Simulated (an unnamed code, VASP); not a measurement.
# TaF3 in VASP and in the unnamed code

The input INCAR:

```
SYSTEM = TaF3
PREC = Accurate
ENCUT = 600
EDIFF = 1E-6
ISMEAR = -1
SIGMA = 0.1
LREAL = .FALSE.
LASPH = .TRUE.
NELM = 120
ALGO = Normal
ISIF = 2
LWAVE = .FALSE.
LCHARG = .TRUE.
GGA = PE
LELF = .TRUE.
LVHAR = .TRUE.
NBANDS = 24
GGA_COMPAT = .FALSE.
```

KPOINTS

```
regular mesh
0
G
  3 3 3
  0 0 0
```

Contents of POSCAR:

```
TaF3
1.0
    3.9012000000      0.0000000000      0.0000000000
    0.0000000000      3.9012000000      0.0000000000
    0.0000000000      0.0000000000      3.9012000000
Ta F
1 3
Direct
   -0.0030837090     -0.0002534274      0.0017187619
    0.5138970896      0.0026981177      0.0033838545
   -0.0146592107      0.4912954612     -0.0207054574
    0.0301307526      0.0084207280      0.5009516059
```

Input for the unnamed code:

```yaml
crystal:
  lattice:
    - [3.9012, 0.0, 0.0]
    - [0.0, 3.9012, 0.0]
    - [0.0, 0.0, 3.9012]
  atoms:
    - { symbol: Ta, position: [-0.003083708981000316, -0.0002534274259398328, 0.0017187619286829952] }
    - { symbol: F, position: [0.5138970895995779, 0.0026981176581837743, 0.0033838545474781786] }
    - { symbol: F, position: [-0.014659210653421172, 0.49129546116680517, -0.020705457362892175] }
    - { symbol: F, position: [0.030130752614845976, 0.008420727980040227, 0.5009516059231] }
kpoints:
  mp_grid:
    grid: [3, 3, 3]
hamiltonian:
  xc: pbe
scf:
  occupations:
    method: fermi_dirac
output:
  forces: true
```

Alike in both runs: task single point; functional PBE; k mesh 3 × 3 × 3; no spin polarisation.

|  | VASP | unnamed code |
| --- | --- | --- |
| version | VASP 6.6.1 | unnamed code |
| potentials or method | VASP PAW PBE potentials, release 64 (Ta_pv, F) | plane waves, PAW |
| plane-wave cutoff (eV) | 600 | 420 |
| occupations | fermi-dirac, width 0.1 eV | fermi-dirac |
| valence electrons in the cell | 32 | 34 |

|  | VASP | unnamed code | unnamed code less VASP |
| --- | --- | --- | --- |
| rms of the force components (eV/Å) | 1.130 | 1.081 | -0.0488 |

Atom by atom the forces differ by 0.049 eV/Å (rms over components). VASP's potentials hold 32 valence electrons a cell and the unnamed code's 34, so a difference there can come from the potentials and not from the codes.

The k mesh is coarse, so the values compare programs but aren't converged. Spin-orbit coupling is off throughout.
